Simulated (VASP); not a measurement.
# CdTe (F-43m) in VASP: notebook

The runs below take CdTe through elastic constants, with PBEsol.

Everything below comes from runs of VASP 6.6.1. Logs are shortened: lines on timing, memory, paths and dates and some standing lists are left out, and cuts for length are marked.

## (1) The cell of the first run

Symmetry: F-43m, No. 216, cubic system. Conventional cell: a = 6.039 Å, b = 6.039 Å, c = 6.039 Å, α = 90.00°, β = 90.00°, γ = 90.00°. Cd (site symmetry -43m) has 4 Te at 2.62 Å within 3.4 Å. Within 3.4 Å of Te (site symmetry -43m) lie 4 Cd at 2.62 Å.

## (2) Elastic constants, PBEsol

File INCAR:

```
SYSTEM = CdTe
ALGO = Normal
EDIFF = 1E-8
ENCUT = 600
GGA = PS
IBRION = 6
ISIF = 3
ISMEAR = 0
LASPH = .True.
LCHARG = .False.
LREAL = .False.
LWAVE = .False.
NBANDS = 16
NELM = 60
NFREE = 2
NSW = 1
POTIM = 0.015
PREC = Accurate
SIGMA = 0.01
```

File KPOINTS:

```
k-points
0
Gamma
  6 6 6
  0 0 0
```

File POSCAR:

```
CdTe
1.0
    0.0000000000      3.0197278029      3.0197278029
    3.0197278029      0.0000000000      3.0197278029
    3.0197278029      3.0197278029      0.0000000000
Cd Te
1 1
Direct
    0.0000000000      0.0000000000      0.0000000000
    0.7500000000      0.7500000000      0.7500000000
```

Potentials or basis: VASP PAW PBE potentials, release 64 (Cd, Te).

Run with:

```bash
$ cat potpaw_PBE.64/Cd/POTCAR potpaw_PBE.64/Te/POTCAR > POTCAR
$ mpirun -np 1 vasp_std > vasp.out
```

OUTCAR:

```text
SYSTEM = CdTe
   EDIFF = 1E-8
   ENCUT = 600
   GGA = PS
   IBRION = 6
   ISIF = 3
   ISMEAR = 0
   LASPH = .True.
   LREAL = .False.
   NELM = 60
   NFREE = 2
   NSW = 1
   POTIM = 0.015
   PREC = Accurate

 ion  position               nearest neighbor table
   1  0.000  0.000  0.000-   2 2.62   2 2.62   2 2.62   2 2.62
   2  0.750  0.750  0.750-   1 2.62   1 2.62   1 2.62   1 2.62

  LATTYP: Found a face centered cubic cell.
 ALAT       =     6.0394556058

  Lattice vectors:

 A1 = (   0.0000000000,   3.0197278029,   3.0197278029)
 A2 = (   3.0197278029,   0.0000000000,   3.0197278029)
 A3 = (   3.0197278029,   3.0197278029,   0.0000000000)

Analysis of symmetry for initial positions (statically):
=====================================================================
 Subroutine PRICEL returns:
 Original cell was already a primitive cell.

 Routine SETGRP: Setting up the symmetry group for a
 face centered cubic supercell.

 Subroutine GETGRP returns: Found 24 space group operations
 (whereof 24 operations were pure point group operations)
 out of a pool of 48 trial point group operations.

The static configuration has the point symmetry T_d .

Analysis of symmetry for dynamics (positions and initial velocities):
=====================================================================
 Subroutine PRICEL returns:
 Original cell was already a primitive cell.

 Routine SETGRP: Setting up the symmetry group for a
 face centered cubic supercell.

 Subroutine GETGRP returns: Found 24 space group operations
 (whereof 24 operations were pure point group operations)
 out of a pool of 48 trial point group operations.

The dynamic configuration has the point symmetry T_d .

 Subroutine INISYM returns: Found 24 space group operations
 (whereof 24 operations are pure point group operations),
 and found     1 'primitive' translations

----------------------------------------------------------------------------------------

                                     Primitive cell

  volume of cell :      55.0723

  direct lattice vectors                    reciprocal lattice vectors
     0.000000000  3.019727803  3.019727803    -0.165577838  0.165577838  0.165577838
     3.019727803  0.000000000  3.019727803     0.165577838 -0.165577838  0.165577838
     3.019727803  3.019727803  0.000000000     0.165577838  0.165577838 -0.165577838

  length of vectors
     4.270540014  4.270540014  4.270540014     0.286789227  0.286789227  0.286789227

  position of ions in fractional coordinates (direct lattice)
     0.000000000  0.000000000  0.000000000
     0.750000000  0.750000000  0.750000000

  ion indices of the primitive-cell ions
   primitive index   ion index
                 1           1
                 2           2

----------------------------------------------------------------------------------------

 KPOINTS: k-points

Automatic generation of k-mesh.
 Grid dimensions read from file:
 generate k-points for:    6    6    6

 Generating k-lattice:
[... 94 lines left out ...]

 number of electron      18.0000003 magnetization

 Free energy of the ion-electron system (eV)
  ---------------------------------------------------
  ext. energy  EPLUGINS =         0.00000000
  ---------------------------------------------------
  free energy    TOTEN  =        -4.95826927 eV

  energy without entropy =       -4.95826927  energy(sigma->0) =       -4.95826927

------------------------ aborting loop because EDIFF is reached ----------------------------------------

  FORCE on cell =-STRESS in cart. coord.  units (eV):
  Direction    XX          YY          ZZ          XY          YZ          ZX
  --------------------------------------------------------------------------------------
  -------------------------------------------------------------------------------------
  Total        5.2638606      5.2638606      5.2638606      0.0000000      0.0000000     -0.0000000
  in kB      153.1375087    153.1375087    153.1375087      0.0000000      0.0000000     -0.0000000
  external PRESSURE =     153.1375087 kB  Pullay stress =       0.0000000 kB
[... 89 lines left out ...]
  FREE ENERGIE OF THE ION-ELECTRON SYSTEM (eV)
  ---------------------------------------------------
  free  energy   TOTEN  =        -4.8751137496 eV

  energy  without entropy=       -4.8751137496  energy(sigma->0) =       -4.87511375

[... ionic steps 4 to 14 ...]

--------------------------------------- Ionic step       15  -------------------------------------------

 number of electron      18.0000001 magnetization

------------------------ aborting loop because EDIFF is reached ----------------------------------------
[... 67 lines left out ...]
--------------------------------------- Ionic step       17  -------------------------------------------

 number of electron      18.0000003 magnetization

 Free energy of the ion-electron system (eV)
  ---------------------------------------------------
  ext. energy  EPLUGINS =         0.00000000
  ---------------------------------------------------
  free energy    TOTEN  =        -4.95724254 eV

  energy without entropy =       -4.95724254  energy(sigma->0) =       -4.95724254

 E-fermi :   4.5531     XC(G=0):  -9.7513

 val. band max:        4.4421771953   @ k =   0.0000   0.0000   0.0000
 cond. band min:       5.7425897526   @ k =   0.0000   0.0000   0.0000
 fundamental gap:      1.3004125573
 Fermi energy:         4.5531278389

 k-point     1 :       0.0000    0.0000    0.0000
  band No.  band energies     occupation
      1      -8.2600      2.00000
      2      -4.8550      2.00000
      3      -4.8433      2.00000
      4      -4.8315      2.00000
      5      -4.3860      2.00000
      6      -4.3857      2.00000
[... 433 lines left out ...]
      3      -4.6747      2.00000
      4      -4.4320      2.00000
      5      -4.3657      2.00000
      6      -3.8233      2.00000
[... 8 lines left out ...]
     15      14.9315      0.00000
     16      15.2802      0.00000

 [... further k-points ...]

------------------------ aborting loop because EDIFF is reached ----------------------------------------

  FORCE on cell =-STRESS in cart. coord.  units (eV):
  Direction    XX          YY          ZZ          XY          YZ          ZX
  --------------------------------------------------------------------------------------
  -------------------------------------------------------------------------------------
  Total        5.2636996      5.2678294      5.2678294      0.0000000     -0.2348456      0.0000000
  in kB      153.1328236    153.2529697    153.2529697      0.0000000     -6.8321863      0.0000000
  external PRESSURE =     153.2129210 kB  Pullay stress =       0.0000000 kB
[... 17 lines left out ...]
  FREE ENERGIE OF THE ION-ELECTRON SYSTEM (eV)
  ---------------------------------------------------
  free  energy   TOTEN  =        -4.9572425405 eV

  energy  without entropy=       -4.9572425405  energy(sigma->0) =       -4.95724254

 INTERNAL STRAIN TENSORS FROM STRAINED CELLS
 ============================================

 INTERNAL STRAIN TENSOR FOR ION    1 for displacements in x,y,z  (eV/Angst):
          X           Y           Z          XY          YZ          ZX
  --------------------------------------------------------------------------------
  x    -0.00000     0.00000    -0.00000     0.00000   -15.69238     0.00000
  y     0.00000     0.00000     0.00000     0.00000    -0.00000   -15.69235
  z     0.00000     0.00000     0.00000   -15.69267     0.00000     0.00000

 INTERNAL STRAIN TENSORS FROM DISPLACED ATOMS
 ============================================

 INTERNAL STRAIN TENSOR FOR ION    1 for displacements in x,y,z  (eV/Angst):
          X           Y           Z          XY          YZ          ZX
  --------------------------------------------------------------------------------
  x     0.00000    -0.00000    -0.00000     0.00000   -15.68953     0.00000
  y    -0.00000     0.00000    -0.00000     0.00000     0.00000   -15.68953
  z    -0.00000    -0.00000     0.00000   -15.68953     0.00000     0.00000

 INTERNAL STRAIN TENSOR FOR ION    2 for displacements in x,y,z  (eV/Angst):
          X           Y           Z          XY          YZ          ZX
  --------------------------------------------------------------------------------
  x     0.00000     0.00000     0.00000     0.00000    15.67358     0.00000
  y     0.00000     0.00000     0.00000     0.00000     0.00000    15.67358
  z     0.00000     0.00000     0.00000    15.67358     0.00000     0.00000

 Eigenvectors and eigenvalues of the dynamical matrix
 ----------------------------------------------------

   1 f  =    6.110084 THz    38.390793 2PiTHz  203.810478 cm-1    25.269267 meV
             X         Y         Z           dx          dy          dz
      0.000000  0.000000  0.000000    -0.729287    0.000000    0.000000
      4.529592  4.529592  4.529592     0.684208    0.000000    0.000000
[... 21 lines left out ...]
   6 f/i=    0.001329 THz     0.008350 2PiTHz    0.044327 cm-1     0.005496 meV
             X         Y         Z           dx          dy          dz
      0.000000  0.000000  0.000000     0.000000   -0.373669   -0.573160
      4.529592  4.529592  4.529592     0.000000   -0.398288   -0.610922

--------------------------------------------------------------------------------------------------------

 ELASTIC MODULI CONTR FROM IONIC RELAXATION (kBar)
 Direction    XX          YY          ZZ          XY          YZ          ZX
 --------------------------------------------------------------------------------
 XX          -0.0000     -0.0000     -0.0000     -0.0000      0.0000     -0.0000
 YY          -0.0000     -0.0000     -0.0000     -0.0000     -0.0000      0.0000
 ZZ          -0.0000     -0.0000     -0.0000      0.0000     -0.0000     -0.0000
 XY          -0.0000     -0.0000      0.0000   -783.6937      0.0000      0.0000
 YZ           0.0000     -0.0000     -0.0000      0.0000   -783.6937      0.0000
 ZX          -0.0000      0.0000     -0.0000      0.0000      0.0000   -783.6937
 --------------------------------------------------------------------------------

 TOTAL ELASTIC MODULI (kBar)
 Direction    XX          YY          ZZ          XY          YZ          ZX
 --------------------------------------------------------------------------------
 XX         925.8660    906.6207    906.6207     -0.0000     -0.0000     -0.0000
 YY         906.6207    925.8660    906.6207     -0.0000     -0.0000     -0.0000
 ZZ         906.6207    906.6207    925.8660     -0.0000     -0.0000     -0.0000
 XY          -0.0000     -0.0000     -0.0000     64.4590     -0.0000     -0.0000
 YZ          -0.0000     -0.0000     -0.0000     -0.0000     64.4590     -0.0000
 ZX          -0.0000     -0.0000     -0.0000     -0.0000     -0.0000     64.4590
 --------------------------------------------------------------------------------
```

Run time: 13 min. Hardware: 1 thread of Intel Xeon 8259CL, shared host; peak memory 0.3 GiB.

Results:

```yaml
Elastic_constants_C11_C12_C44: 108, 106, 6 GPa
Voigt_bulk_modulus: 107 GPa
Highest_phonon_frequency_at_Γ_LO-TO_splitting_left_out: 204 cm⁻¹
```

Phonon frequencies in cm⁻¹ (negative: imaginary):
```csv
q point,frequencies
"(0.000, 0.000, 0.000)",0 0 0 204 204 204
```

Elastic tensor in Voigt notation (GPa, in the Cartesian axes of the cell as first typed):
```
108 106 106   0   0   0
106 108 106   0   0   0
106 106 108   0   0   0
  0   0   0   6   0   0
  0   0   0   0   6   0
  0   0   0   0   0   6
```

Clamped-ion elastic tensor (GPa):
```
108 106 106   0   0   0
106 108 106   0   0   0
106 106 108   0   0   0
  0   0   0  85   0   0
  0   0   0   0  85   0
  0   0   0   0   0  85
```

Note on the elastic constants: the cell is under a pressure of 15.3 GPa, the mean of the first three numbers on the first "in kB" line of OUTCAR. VASP's IBRION = 6 tables leave the pressure out of the nine constants of the upper-left block (C11, C12, …, C33). This is a convention, and it matters only for a stressed cell: the moduli and the test of stability need the slopes of stress against strain, which include it. So 15.3 GPa was added to those nine, and the others, such as C44, are unchanged. That makes C11 108 GPa in place of 93, and the Voigt bulk modulus 107 GPa in place of 91. The table in the OUTCAR excerpt is as VASP printed it.

Caveat: the cell is under stress, which shifts elastic constants; the PAW data sets were made with another functional, which shifts forces and pressure a little; spin-orbit coupling is left out, which moves the levels of the heavy elements.

## (3) Elastic constants, PBEsol

This run uses another cell than the first one, of 29.03 Å³/atom.

File INCAR:

```
PREC = Accurate
ENCUT = 600
EDIFF = 1E-8
ISMEAR = 0
SIGMA = 0.01
LREAL = False
LASPH = True
NELM = 60
ALGO = Normal
ISIF = 3
LWAVE = False
LCHARG = True
GGA = PS
IBRION = 6
NFREE = 2
POTIM = 0.015
NSW = 1
```

File KPOINTS:

```
Automatic mesh
0
Gamma
  6 6 6
```

File POSCAR:

```
CdTe
1.0
    0.0000000000      3.0732226112      3.0732226112
    3.0732226112      0.0000000000      3.0732226112
    3.0732226112      3.0732226112      0.0000000000
Cd Te
1 1
Direct
    0.0000000000      0.0000000000      0.0000000000
    0.7500000000      0.7500000000      0.7500000000
```

Potentials or basis: VASP PAW PBE potentials, release 64 (Cd, Te).

Run with:

```bash
$ cat potpaw_PBE.64/Cd/POTCAR potpaw_PBE.64/Te/POTCAR > POTCAR
$ mpirun -np 1 vasp_std > vasp.out
```

Run time: 11 min. Hardware: 1 thread of Intel Xeon 8259CL, shared host; peak memory 0.29 GiB.

The run converged. Its results:

| Quantity | Value |
| --- | --- |
| Elastic constants C11, C12, C44 | 91, 84, 12 GPa |
| Voigt bulk modulus | 86 GPa |
| Highest phonon frequency at Γ, LO-TO splitting left out | 188 cm⁻¹ |

Phonon frequencies in cm⁻¹ (negative: imaginary):
```
              q point        frequencies
(0.000, 0.000, 0.000)  0 0 0 188 188 188
```

Elastic tensor in Voigt notation (GPa, in the Cartesian axes of the cell as first typed):
```
91 84 84  0  0  0
84 91 84  0  0  0
84 84 91  0  0  0
 0  0  0 12  0  0
 0  0  0  0 12  0
 0  0  0  0  0 12
```

Clamped-ion elastic tensor (GPa):
```
91 84 84  0  0  0
84 91 84  0  0  0
84 84 91  0  0  0
 0  0  0 70  0  0
 0  0  0  0 70  0
 0  0  0  0  0 70
```

Note on the elastic constants: here the cell is under a pressure of 10.2 GPa, so 10.2 GPa was added to the nine constants of the upper-left block (C11, C12, …, C33). That makes C11 91 GPa in place of 81, and the Voigt bulk modulus 86 GPa in place of 76.

Caveat: the cell is under stress, which shifts elastic constants; the PAW data sets were made with another functional, which shifts forces and pressure a little; spin-orbit coupling is left out, which moves the levels of the heavy elements.

## (4) Elastic constants, PBEsol

This run uses another cell than the first one, of 30.16 Å³/atom.

File INCAR:

```
ALGO     = Normal         # electronic algorithm
EDIFF    = 1E-8           # SCF threshold, eV
ENCUT    = 600            # plane-wave cutoff, eV
GGA      = PS             # functional
IBRION   = 6              # ionic algorithm
ISIF     = 3              # what is computed and relaxed
ISMEAR   = 0              # smearing method
LASPH    = True           # aspherical terms in the spheres
LCHARG   = True           # write CHGCAR
LREAL    = False          # projectors in reciprocal space
LWAVE    = False          # write WAVECAR
NBANDS   = 16             # bands
NELM     = 80             # most SCF steps
NFREE    = 2            
NSW      = 1              # ionic steps
POTIM    = 0.015          # step
PREC     = Accurate       # precision mode
SIGMA    = 0.01           # smearing width, eV
```

File KPOINTS:

```
k-points
0
Gamma
  6 6 6
```

File POSCAR:

```
CdTe
1.0
    0.0000000000      3.1125938380      3.1125938380
    3.1125938380      0.0000000000      3.1125938380
    3.1125938380      3.1125938380      0.0000000000
Cd Te
1 1
Direct
    0.0000000000      0.0000000000      0.0000000000
    0.7500000000      0.7500000000      0.7500000000
```

Potentials or basis: VASP PAW PBE potentials, release 64 (Cd, Te).

Run with:

```bash
$ cat potpaw_PBE.64/Cd/POTCAR potpaw_PBE.64/Te/POTCAR > POTCAR
$ mpirun -np 1 vasp_std > vasp.out
```

OUTCAR:

```text
EDIFF = 1E-8
   ENCUT = 600
   GGA = PS
   IBRION = 6
   ISIF = 3
   ISMEAR = 0
   LASPH = True
   LREAL = False
   NELM = 80
   NFREE = 2
   NSW = 1
   POTIM = 0.015
   PREC = Accurate

 ion  position               nearest neighbor table
   1  0.000  0.000  0.000-   2 2.70   2 2.70   2 2.70   2 2.70
   2  0.750  0.750  0.750-   1 2.70   1 2.70   1 2.70   1 2.70

  LATTYP: Found a face centered cubic cell.
 ALAT       =     6.2251876760

  Lattice vectors:

 A1 = (   0.0000000000,   3.1125938380,   3.1125938380)
 A2 = (   3.1125938380,   0.0000000000,   3.1125938380)
 A3 = (   3.1125938380,   3.1125938380,   0.0000000000)

[... 870 lines left out ...]
  --------------------------------------------------------------------------------
  x    -0.00000    -0.00000    -0.00000     0.00000   -10.89842     0.00000
  y    -0.00000     0.00000    -0.00000     0.00000     0.00000   -10.89842
  z    -0.00000    -0.00000    -0.00000   -10.89842     0.00000     0.00000

 INTERNAL STRAIN TENSOR FOR ION    2 for displacements in x,y,z  (eV/Angst):
          X           Y           Z          XY          YZ          ZX
  --------------------------------------------------------------------------------
  x     0.00000     0.00000     0.00000     0.00000    10.92587     0.00000
  y     0.00000    -0.00000     0.00000     0.00000     0.00000    10.92587
  z     0.00000     0.00000     0.00000    10.92587     0.00000     0.00000

 Eigenvectors and eigenvalues of the dynamical matrix
 ----------------------------------------------------

   1 f  =    5.287802 THz    33.224237 2PiTHz  176.382076 cm-1    21.868580 meV
             X         Y         Z           dx          dy          dz
      0.000000  0.000000  0.000000     0.000000   -0.729190    0.000000
      4.668891  4.668891  4.668891    -0.000000    0.684312    0.000000
[... 21 lines left out ...]
   6 f/i=    0.000399 THz     0.002507 2PiTHz    0.013307 cm-1     0.001650 meV
             X         Y         Z           dx          dy          dz
      0.000000  0.000000  0.000000    -0.461362   -0.479620    0.159349
      4.668891  4.668891  4.668891    -0.491619   -0.511074    0.169799

--------------------------------------------------------------------------------------------------------

 ELASTIC MODULI CONTR FROM IONIC RELAXATION (kBar)
 Direction    XX          YY          ZZ          XY          YZ          ZX
 --------------------------------------------------------------------------------
 XX          -0.0000     -0.0000     -0.0000     -0.0000     -0.0000     -0.0000
 YY          -0.0000     -0.0000     -0.0000     -0.0000     -0.0000      0.0000
 ZZ          -0.0000     -0.0000     -0.0000     -0.0000     -0.0000     -0.0000
 XY          -0.0000     -0.0000     -0.0000   -462.6581      0.0000      0.0000
 YZ          -0.0000     -0.0000     -0.0000      0.0000   -462.6581      0.0000
 ZX          -0.0000      0.0000     -0.0000      0.0000      0.0000   -462.6581
 --------------------------------------------------------------------------------

 TOTAL ELASTIC MODULI (kBar)
 Direction    XX          YY          ZZ          XY          YZ          ZX
 --------------------------------------------------------------------------------
 XX         733.9319    628.5755    628.5755     -0.0000     -0.0000     -0.0000
 YY         628.5755    733.9319    628.5755     -0.0000     -0.0000      0.0000
 ZZ         628.5755    628.5755    733.9319     -0.0000     -0.0000     -0.0000
 XY          -0.0000     -0.0000     -0.0000    151.4250      0.0000      0.0000
 YZ          -0.0000     -0.0000     -0.0000      0.0000    151.4250      0.0000
 ZX          -0.0000      0.0000     -0.0000      0.0000      0.0000    151.4250
 --------------------------------------------------------------------------------
```

Run time: 15 min. Hardware: 1 thread of Intel Xeon 8259CL, shared host; peak memory 0.31 GiB.

Results:

```
Elastic constants C11, C12, C44                         : 81, 70, 15 GPa
Voigt bulk modulus                                      : 74 GPa
Highest phonon frequency at Γ, LO-TO splitting left out : 176 cm⁻¹
```

Phonon frequencies in cm⁻¹ (negative: imaginary):
| q point | frequencies |
| --- | --- |
| (0.000, 0.000, 0.000) | 0 0 0 176 176 176 |

Elastic tensor in Voigt notation (GPa, in the Cartesian axes of the cell as first typed):
```
81 70 70  0  0  0
70 81 70  0  0  0
70 70 81  0  0  0
 0  0  0 15  0  0
 0  0  0  0 15  0
 0  0  0  0  0 15
```

Clamped-ion elastic tensor (GPa):
```
81 70 70  0  0  0
70 81 70  0  0  0
70 70 81  0  0  0
 0  0  0 61  0  0
 0  0  0  0 61  0
 0  0  0  0  0 61
```

Note on the elastic constants: here the cell is under a pressure of 7.2 GPa, so 7.2 GPa was added to the nine constants of the upper-left block (C11, C12, …, C33). That makes C11 81 GPa in place of 73, and the Voigt bulk modulus 74 GPa in place of 66. The table in the OUTCAR excerpt is as VASP printed it.

Caveat: the cell is under stress, which shifts elastic constants; the PAW data sets were made with another functional, which shifts forces and pressure a little; spin-orbit coupling is left out, which moves the levels of the heavy elements.

(Continued in part 2 of 2.)
